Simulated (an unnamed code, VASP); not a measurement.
One calculation of TiNi, two programs

```
CELL_PARAMETERS angstrom
2.71744 0.00000 0.00000
0.00000 2.71744 0.00000
0.00000 0.00000 3.55737
ATOMIC_POSITIONS crystal
Ni 0.00000 0.00000 0.00000
Ti 0.50000 0.50000 0.50000
```

Alike in both runs: task single point; functional PBEsol; k mesh 10 × 10 × 8; occupations fermi-dirac, width 0.05 eV; collinear spin.

|  | VASP | unnamed code |
| --- | --- | --- |
| version | VASP 6.6.1 | unnamed code |
| potentials or method | VASP PAW PBE potentials, release 64 (Ni, Ti_sv) | unnamed-code PAW |
| plane-wave cutoff (eV) | 520 | 420 |
| valence electrons in the cell | 22 | 30 |

The unnamed code gave:

| Item | Value |
| --- | --- |
| gap on the k mesh at the Fermi level (eV) | none |
| pressure (GPa) | -3.1 |
| traceless stress, the component that is largest in VASP (GPa) | -1.41 |
| net moment per atom (μB) | 0.00 |

What did VASP give for the same quantities?

gap on the k mesh at the Fermi level (eV): none; pressure (GPa): -3.1; traceless stress, the component that is largest in VASP (GPa): -1.55; net moment per atom (μB): 0.00.

VASP's potentials were made for PBE, not for PBEsol. A gap of «none» marks a metal or a gap that the smearing closes. VASP's potentials hold 22 valence electrons a cell and the unnamed code's 30, so a difference there can come from the potentials and not from the codes.

How long it took:

- unnamed code: 7.6 s of wall time on 2 threads of an Arm Neoverse V1, started by `dft run input.yaml --threads 2 --pin off --max-ram 5632MiB --backend cpu --events-out ev --progress --plain --runs-dir out`.

Each time is that of a single run on a host shared with other jobs, which can slow it. A time includes anything else that the run computed. The unnamed code was a development build.
